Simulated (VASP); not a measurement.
Here is a VASP 6.6.1 calculation.

File INCAR:

```
PREC = Accurate
ENCUT = 400
EDIFF = 1E-6
ISMEAR = 0
SIGMA = 0.05
LREAL = False
LASPH = True
NELM = 120
ALGO = Normal
ISIF = 2
LWAVE = False
LCHARG = False
GGA = PE
IVDW = 12
NBANDS = 48
GGA_COMPAT = False
```

The input KPOINTS:

```
regular mesh
0
Gamma
  2 2 2
```

The input POSCAR:

```
Si
1.0
    0.0000000000      5.4300000000      5.4300000000
    5.4300000000      0.0000000000      5.4300000000
    5.4300000000      5.4300000000      0.0000000000
Si
17
Direct
   -0.0123783610     -0.0142459484      0.0348124309
    0.1250847145      0.1272618785      0.1294924494
    0.0021185083      0.0077059853      0.5082873849
    0.1116517495      0.1102703499      0.6641300184
    0.0007398711      0.4989487109     -0.0057720994
    0.1288418048      0.6128723757      0.1239377532
    0.0064244936      0.4775213628      0.5029635359
    0.1315651013      0.6207485267      0.6223557090
    0.4973638122      0.0027302947     -0.0022700737
    0.6138768877      0.1265065378      0.1297746777
    0.4792464088      0.0061167587      0.5084055249
    0.6181745856      0.1337856354      0.6256349908
    0.5007363720      0.4983877532     -0.0058116943
    0.6271609576      0.6291867403      0.1105241252
    0.5029784530      0.5046033149      0.4841699816
    0.6201963168      0.6204489871      0.6223104972
    0.8590615101      0.8549574586      0.4250086556
```

Potentials or basis: VASP PAW PBE potentials, release 64 (Si).

Command:

```sh
$ cat potpaw_PBE.64/Si/POTCAR > POTCAR
$ mpirun -np 1 vasp_std > vasp.out
```

Task: Estimate the pressure.

Result: 2.1 GPa.

Task: What does it give for the band gap on the k mesh?

Result: Zero (bands 34 and 35 overlap by 0.16 eV).

Forces on the atoms (eV/Å):
```
Si  -0.083 -0.090  0.086
Si   0.005 -0.003 -0.032
Si  -0.042  0.005 -0.113
Si  -0.066 -0.069  0.054
Si   0.016  0.029  0.004
Si   0.063  0.009 -0.010
Si   0.131  0.003  0.023
Si   0.003  0.038 -0.029
Si   0.024  0.013 -0.006
Si   0.004  0.034  0.003
Si  -0.039  0.106  0.004
Si   0.027  0.011 -0.008
Si   0.020  0.004 -0.038
Si   0.027  0.039 -0.031
Si   0.034  0.025 -0.039
Si   0.008  0.028 -0.029
Si  -0.131 -0.181  0.159
```

Caveat: the k points lie up to 0.50 Å⁻¹ apart.

The PBE+D3(BJ) single point behind this (17 atoms in its input) needed 2.4 min of wall time on one MPI rank of Intel Xeon (Emerald Rapids). The host was shared with other jobs, which can slow a run.
